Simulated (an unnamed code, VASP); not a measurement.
TlBr in VASP and in the unnamed code

File POSCAR:

```
TlBr
1.0
    3.9451847160      0.0000000000      0.0000000000
    0.0000000000      3.9451847160      0.0000000000
    0.0000000000      0.0000000000      3.9451847160
Tl Br
1 1
Direct
    0.0000000000      0.0000000000      0.0000000000
    0.5000000000      0.5000000000      0.5000000000
```

The input INCAR.step1:

```
SYSTEM = TlBr
PREC = Accurate
ENCUT = 550
ISMEAR = 0
SIGMA = 0.01
LREAL = .False.
LASPH = .True.
NELM = 120
NBANDS = 17
GGA = PE
ALGO = Normal
EDIFF = 1E-5
LWAVE = .True.
LCHARG = .False.
GGA_COMPAT = .False.
```

The input INCAR.step2:

```
SYSTEM = TlBr
PREC = Accurate
ENCUT = 550
EDIFF = 1E-6
ISMEAR = 0
SIGMA = 0.01
LREAL = .False.
LASPH = .True.
NELM = 120
ALGO = Normal
ISIF = 2
LWAVE = .False.
LCHARG = .True.
METAGGA = R2SCAN
LMIXTAU = .True.
LELF = .True.
LVHAR = .True.
NBANDS = 17
ISTART = 1
GGA_COMPAT = .False.
```

KPOINTS

```
Automatic mesh
0
Gamma
  6 6 6
  0 0 0
```

Input for the unnamed code:

```yaml
crystal:
  lattice:
    - [3.945184716, 0.0, 0.0]
    - [0.0, 3.945184716, 0.0]
    - [0.0, 0.0, 3.945184716]
  atoms:
    - { symbol: Tl, position: [0.0, 0.0, 0.0] }
    - { symbol: Br, position: [0.5, 0.5, 0.5] }
kpoints:
  mp_grid: { grid: [6, 6, 6] }
  band_path:
    path:
      - [0.0, 0.0, 0.0]
      - [0.0, 0.5, 0.0]
      - [0.5, 0.5, 0.0]
      - [0.5, 0.5, 0.5]
      - [0.0, 0.0, 0.5]
    npoints: 1
hamiltonian:
  xc: r2scan
scf:
  occupations: { method: fixed }
  n_extra_bands: 4
output:
  forces: true
  stress: true
  eigenvalues: true
```

Alike in both runs: task single point; functional r2SCAN; k mesh 6 × 6 × 6; no spin polarisation.

|  | VASP | unnamed code |
| --- | --- | --- |
| version | VASP 6.6.1 | unnamed code |
| potentials or method | VASP PAW PBE potentials, release 64 (Tl_d, Br) | plane waves, PAW |
| plane-wave cutoff (eV) | 550 | 500 |
| occupations | gaussian, width 0.01 eV | fixed |
| valence electrons in the cell | 20 | 20 |

|  | VASP | unnamed code | unnamed code less VASP |
| --- | --- | --- | --- |
| gap on the k mesh at the Fermi level (eV) | 2.23 | 2.23 | -0.006 |
| pressure (GPa) | 1.0 | 1.1 | +0.03 |

VASP's potentials were made for PBE, not for r2SCAN.

Neither program's run includes spin-orbit coupling.

Run times:

- unnamed code: 1.7 s of wall time on 2 threads of an AMD EPYC 7R13 (Zen 3), started by `dft run input.yaml --threads 2 --pin off --max-ram 29491MiB --backend cpu --events-out ev --progress --plain --runs-dir out`.

Each time is that of a single run on a host shared with other jobs, which can slow it. A run may also have computed things that aren't shown. The unnamed code was a development build.
